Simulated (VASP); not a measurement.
# CoSi (Pm-3m) in VASP: notebook

Runs on CoSi. Level: PBE. Tasks: single point.

Program: VASP 6.6.1. These are calculated values, not measurements. Logs are shortened: lines on timing, memory, paths and dates and some standing lists are left out, and cuts for length are marked.

## (1) The cell of the first run

The structure is cubic, space group Pm-3m (No. 221). The conventional cell has a = 2.781 Å, b = 2.781 Å, c = 2.781 Å, α = 90.00°, β = 90.00°, γ = 90.00°. Within 3.2 Å of Co (site symmetry m-3m) lie 8 Si at 2.41 Å and 6 Co at 2.78 Å. Si (site symmetry m-3m) has 8 Co at 2.41 Å and 6 Si at 2.78 Å within 3.2 Å.

## (2) Single point, PBE

The input, INCAR:

```
SYSTEM = CoSi
PREC = Accurate
ENCUT = 520
EDIFF = 1E-7
ISMEAR = -1
SIGMA = 0.03
LREAL = .False.
LASPH = .True.
NELM = 100
ALGO = Normal
ISIF = 2
LWAVE = .False.
LCHARG = .False.
GGA = PE
NBANDS = 14
```

The input, KPOINTS:

```
Automatic mesh
0
Gamma
  14 14 14
  0 0 0
```

The input, POSCAR:

```
CoSi
1.0
    2.7813340000      0.0000000000      0.0000000000
    0.0000000000      2.7813340000      0.0000000000
    0.0000000000      0.0000000000      2.7813340000
Co Si
1 1
Direct
    0.0000000000      0.0000000000      0.0000000000
    0.5000000000      0.5000000000      0.5000000000
```

Potentials or basis: VASP PAW PBE potentials, release 64 (Co, Si).

Run with:

```bash
$ cat potpaw_PBE.64/Co/POTCAR potpaw_PBE.64/Si/POTCAR > POTCAR
$ mpirun -np 1 vasp_std > vasp.out
```

OUTCAR:

```text
SYSTEM = CoSi
   PREC = Accurate
   ENCUT = 520
   EDIFF = 1E-7
   ISMEAR = -1
   LREAL = .False.
   LASPH = .True.
   NELM = 100
   ISIF = 2
   GGA = PE

 ion  position               nearest neighbor table
   1  0.000  0.000  0.000-   2 2.41   2 2.41   2 2.41   2 2.41   2 2.41   2 2.41   2 2.41   2 2.41

   2  0.500  0.500  0.500-   1 2.41   1 2.41   1 2.41   1 2.41   1 2.41   1 2.41   1 2.41   1 2.41

  LATTYP: Found a simple cubic cell.
 ALAT       =     2.7813340000

  Lattice vectors:

 A1 = (   2.7813340000,   0.0000000000,   0.0000000000)
 A2 = (   0.0000000000,   2.7813340000,   0.0000000000)
 A3 = (   0.0000000000,   0.0000000000,   2.7813340000)

Analysis of symmetry for initial positions (statically):
=====================================================================
 Subroutine PRICEL returns:
 Original cell was already a primitive cell.

 Routine SETGRP: Setting up the symmetry group for a
 simple cubic supercell.

 Subroutine GETGRP returns: Found 48 space group operations
 (whereof 48 operations were pure point group operations)
 out of a pool of 48 trial point group operations.

The static configuration has the point symmetry O_h .

Analysis of symmetry for dynamics (positions and initial velocities):
=====================================================================
 Subroutine PRICEL returns:
 Original cell was already a primitive cell.

 Routine SETGRP: Setting up the symmetry group for a
 simple cubic supercell.

 Subroutine GETGRP returns: Found 48 space group operations
 (whereof 48 operations were pure point group operations)
 out of a pool of 48 trial point group operations.

The dynamic configuration has the point symmetry O_h .

 Subroutine INISYM returns: Found 48 space group operations
 (whereof 48 operations are pure point group operations),
 and found     1 'primitive' translations

----------------------------------------------------------------------------------------

                                     Primitive cell

  volume of cell :      21.5159

  direct lattice vectors                    reciprocal lattice vectors
     2.781334000  0.000000000  0.000000000     0.359539703  0.000000000  0.000000000
     0.000000000  2.781334000  0.000000000     0.000000000  0.359539703  0.000000000
[... 92 lines left out ...]
   ISYM   =      2    0-nonsym 1-usesym 2-fastsym
   POTIM  = 0.5000    time-step for ionic-motion
   TEBEG  =    0.0;   TEEND  =   0.0 temperature during run
   PSTRESS=    0.0 pullay stress
   NELECT =      13.0000    total number of electrons
   NUPDOWN=      -1.0000    fix difference up-down
   EMIN   =  10.00;   EMAX   =-10.00  energy-range for DOS
   EFERMI =   0.00;   METHOD = LEGACY
   ISMEAR =    -1;   SIGMA  =   0.03  broadening in eV -4-tet -1-fermi 0-gaus
   EFERMI_NEDOS =   21; number of points for ismear=-14 and -15
   IALGO  =     38    algorithm
   IMIX   =      4    mixing-type and parameters
     AMIX     =   0.40;   BMIX     =  1.00
     AMIX_MAG =   1.60;   BMIX_MAG =  1.00
  volume/ion in A,a.u.               =      10.76        72.60
  Fermi-wavevector in a.u.,A,eV,Ry     =   1.384000  2.615381 26.061367  1.915456
  Thomas-Fermi vector in A             =   2.508545
   LORBIT       =      0    0 simple, 1 ext, 2 COOP (PROOUT), +10 PAW based schemes
   GGA     = PE    functional components
   LHFCALC =     F    Hartree Fock is set to
   AEXX    =    0.0000 exact exchange contribution
   IVDW    =     0    specifies the selected vdW correction
   LEPSILON=     F    determine dielectric tensor
   LRPA    =     F    only Hartree local field effects (RPA)
 non-spin polarized calculation
  energy-cutoff  :      520.00
  volume of cell :       21.52
 maximum number of plane-waves:       595
 NGX is ok and might be reduce to    24
   NGX = 11   NGY = 11   NGZ = 11

 number of electron      13.0000003 magnetization

 Free energy of the ion-electron system (eV)
  ---------------------------------------------------
  ext. energy  EPLUGINS =         0.00000000
  ---------------------------------------------------
  free energy    TOTEN  =       -13.26554844 eV

  energy without entropy =      -13.25926886  energy(sigma->0) =      -13.26240865

 E-fermi :  12.7168     XC(G=0): -12.9407

 val. band max:       12.7083330297   @ k =   0.3571   0.2857   0.0714
 cond. band min:      12.7234461825   @ k =   0.3571   0.2143   0.0714
 fundamental gap:      0.0151131528
 Fermi energy:        12.7167908856

 k-point     1 :       0.0000    0.0000    0.0000
  band No.  band energies     occupation
      1      -1.4149      2.00000
      2       9.0595      2.00000
      3       9.0595      2.00000
      4      11.5299      2.00000
      5      11.5299      2.00000
      6      11.5299      2.00000
      7      15.8228      0.00000
      8      15.8228      0.00000
      9      15.8228      0.00000
     10      20.4080      0.00000
     11      20.4080      0.00000
     12      24.9018      0.00000
     13      32.4827      0.00000
     14      32.4827      0.00000
[... 377 lines left out ...]
      1       1.6939      2.00000
      2       6.5873      2.00000
      3       9.0990      2.00000
      4      10.1993      2.00000
      5      10.5754      2.00000
      6      11.2238      2.00000
      7      12.6611      1.72982
      8      15.4120      0.00000
      9      19.7320      0.00000
     10      19.7949      0.00000
     11      22.6871      0.00000
     12      25.2955      0.00000
     13      27.9803      0.00000
     14      29.3774      0.00000

 [... further k-points ...]

------------------------ aborting loop because EDIFF is reached ----------------------------------------

  FORCE on cell =-STRESS in cart. coord.  units (eV):
  Direction    XX          YY          ZZ          XY          YZ          ZX
  --------------------------------------------------------------------------------------
  -------------------------------------------------------------------------------------
  Total       -0.0608115     -0.0608115     -0.0608115     -0.0000000     -0.0000000      0.0000000
  in kB       -4.5283169     -4.5283169     -4.5283169     -0.0000000     -0.0000000      0.0000000
  external PRESSURE =      -4.5283169 kB  Pullay stress =       0.0000000 kB

 VOLUME and BASIS-vectors are now :
 -----------------------------------------------------------------------------
  energy-cutoff  :      520.00
  volume of cell :       21.52
      direct lattice vectors                 reciprocal lattice vectors
     2.781334000  0.000000000  0.000000000     0.359539703  0.000000000  0.000000000
     0.000000000  2.781334000  0.000000000     0.000000000  0.359539703  0.000000000
     0.000000000  0.000000000  2.781334000     0.000000000  0.000000000  0.359539703

 POSITION                                       TOTAL-FORCE (eV/Angst)
 -----------------------------------------------------------------------------------
      0.00000      0.00000      0.00000         0.000000      0.000000      0.000000
      1.39067      1.39067      1.39067         0.000000      0.000000      0.000000
 -----------------------------------------------------------------------------------
    total drift:                               -0.000000      0.000000      0.000000

  FREE ENERGIE OF THE ION-ELECTRON SYSTEM (eV)
  ---------------------------------------------------
  free  energy   TOTEN  =       -13.2655484379 eV

  energy  without entropy=      -13.2592688564  energy(sigma->0) =      -13.26240865
```

OSZICAR:

```text
N       E                     dE             d eps       ncg     rms          rms(c)
DAV:   1     0.447308584798E+02    0.44731E+02   -0.54388E+03  3392   0.961E+02
DAV:   2    -0.126407776363E+02   -0.57372E+02   -0.52016E+02  3702   0.190E+02
DAV:   3    -0.146851941223E+02   -0.20444E+01   -0.20043E+01  4288   0.396E+01
DAV:   4    -0.147131000638E+02   -0.27906E-01   -0.27890E-01  3956   0.418E+00
DAV:   5    -0.147139230032E+02   -0.82294E-03   -0.82291E-03  4462   0.746E-01    0.142E+01
DAV:   6    -0.174914814730E+02   -0.27776E+01   -0.43192E+01  3804   0.917E+01    0.164E+01
DAV:   7    -0.132865939204E+02    0.42049E+01   -0.20745E+01  3930   0.630E+01    0.257E+00
DAV:   8    -0.132801122709E+02    0.64816E-02   -0.33596E-01  4078   0.431E+00    0.139E+00
DAV:   9    -0.132657898341E+02    0.14322E-01   -0.41684E-02  4604   0.272E+00    0.290E-01
DAV:  10    -0.132655669476E+02    0.22289E-03   -0.64997E-04  3836   0.228E-01    0.104E-01
DAV:  11    -0.132655554682E+02    0.11479E-04   -0.11577E-04  5194   0.110E-01    0.195E-02
DAV:  12    -0.132655495323E+02    0.59359E-05   -0.56093E-06  4628   0.187E-02    0.665E-03
DAV:  13    -0.132655483609E+02    0.11713E-05   -0.30217E-06  4680   0.173E-02    0.154E-03
DAV:  14    -0.132655484804E+02   -0.11946E-06   -0.11865E-07  2338   0.302E-03    0.827E-04
DAV:  15    -0.132655484379E+02    0.42547E-07   -0.25673E-08  2094   0.238E-03
   1 F= -.13265548E+02 E0= -.13262409E+02  d E =-.627958E-02
```

stdout:

```text
POSCAR found type information on POSCAR CoSi
 POSCAR found :  2 types and       2 ions
 scaLAPACK will be used
 LDA part: xc-table for (Slater+PW92), standard interpolation
 POSCAR, INCAR and KPOINTS ok, starting setup
 FFT: planning ... GRIDC
 FFT: planning ... GRID_SOFT
 FFT: planning ... GRID
 WAVECAR not read
 entering main loop
```

Wall time 21 s (1 thread of Intel Xeon Platinum 8259CL at 2.50GHz (Skylake/Cascade Lake), shared host); peak memory 0.16 GiB.

Results:

| Property | Result |
| --- | --- |
| Free energy | -13.2655 eV |
| Pressure | -0.5 GPa |
| Band gap on the k mesh | zero (an odd number of electrons rules out a gap without spin polarisation) |

Caveat: the run has no spin polarisation.

## (3) Single point, PBE (11.30 Å³/atom)

This run uses another cell than the first one, of 11.30 Å³/atom.

The input, INCAR:

```
  PREC = Accurate
  ENCUT = 520
  EDIFF = 1E-6
  ISMEAR = -1
  SIGMA = 0.03
  LREAL = False
  LASPH = True
  NELM = 100
  ALGO = Normal
  ISIF = 2
  LWAVE = False
  LCHARG = False
  GGA = PE
  NBANDS = 14
```

The input, KPOINTS:

```
regular mesh
0
Gamma
  14 14 14
```

The input, POSCAR:

```
CoSi
1.0
    2.8269377447      0.0000000000      0.0000000000
    0.0000000000      2.8269377447      0.0000000000
    0.0000000000      0.0000000000      2.8269377447
Co Si
1 1
Direct
    0.0000000000      0.0000000000      0.0000000000
    0.5000000000      0.5000000000      0.5000000000
```

Potentials or basis: VASP PAW PBE potentials, release 64 (Co, Si).

Run with:

```bash
$ cat potpaw_PBE.64/Co/POTCAR potpaw_PBE.64/Si/POTCAR > POTCAR
$ mpirun -np 1 vasp_std > vasp.out
```

It took 21 s on 1 thread of Intel Xeon Platinum 8259CL at 2.50GHz (Skylake/Cascade Lake), shared host; peak memory 0.17 GiB.

The run converged. Its results:

```
Free energy            : -13.2287 eV
Pressure               : -10.1 GPa
Band gap on the k mesh : zero (an odd number of electrons rules out a gap without spin polarisation)
```

Levels at points of the mesh, in eV from the Fermi level:
```
           k point  band 4  band 5  band 6  band 7  band 8  band 9  band 10  band 11
(0.00, 0.00, 0.00)   -1.10   -1.10   -1.10    2.97    2.97    2.97     7.57     7.57
(0.50, 0.00, 0.00)   -2.32   -2.32   -0.95   -0.13    6.82    7.78     7.78     9.40
(0.50, 0.50, 0.00)   -3.55   -1.85   -1.85   -0.39    1.46    1.98     7.77    13.18
(0.50, 0.50, 0.50)   -1.88   -0.35   -0.35    1.52    1.52    1.52     3.51     3.51
```

Caveat: the cell stands under tension; the run has no spin polarisation. Spin polarisation is off, so any magnetic state and its effect on volume and gap are missing.
